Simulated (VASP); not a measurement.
Input of a VASP 6.6.1 run:

The input INCAR:

```
PREC     = Accurate       # precision mode
ENCUT    = 500            # plane-wave cutoff, eV
EDIFF    = 1E-6           # SCF threshold, eV
ISMEAR   = 0              # smearing method
SIGMA    = 0.1            # smearing width, eV
LREAL    = False          # projectors in reciprocal space
LASPH    = True           # aspherical terms in the spheres
NELM     = 120            # most SCF steps
ALGO     = Normal         # electronic algorithm
ISIF     = 2              # what is computed and relaxed
LWAVE    = False          # write WAVECAR
LCHARG   = False          # write CHGCAR
GGA      = CA             # functional
NBANDS   = 11             # bands
GGA_COMPAT= False
```

The input KPOINTS:

```
regular mesh
0
Gamma
  9 9 9
```

The input POSCAR:

```
NaH
1.0
    3.4506810900      0.0000000000      0.0000000000
    1.7253405450      2.9883774843      0.0000000000
    1.7253405450      0.9961258281      2.8174693119
Na H
1 1
Direct
    0.0000000000      0.0000000000      0.0000000000
    0.5000000000      0.5000000000      0.5000000000
```

Potentials or basis: VASP PAW LDA potentials, release 64 (Na_pv, H).

Launch:

```sh
$ cat potpaw_LDA.64/Na_pv/POTCAR potpaw_LDA.64/H/POTCAR > POTCAR
$ mpirun -np 1 vasp_std > vasp.out
```

Task: Estimate the pressure.

Result: -2.7 GPa.

Task: Predict the band gap on the k mesh.

Result: 3.67 eV (least direct gap 4.41 eV).

Caveat: an odd mesh through Γ misses points on the zone boundary, where band edges can lie. LDA gaps usually lie below the measured ones, often by a third to a half.

The LDA single point behind this (2 atoms in its input) took 7.7 s of wall time on one MPI rank of AMD EPYC 7R13 (Zen 3). The host was shared with other jobs.
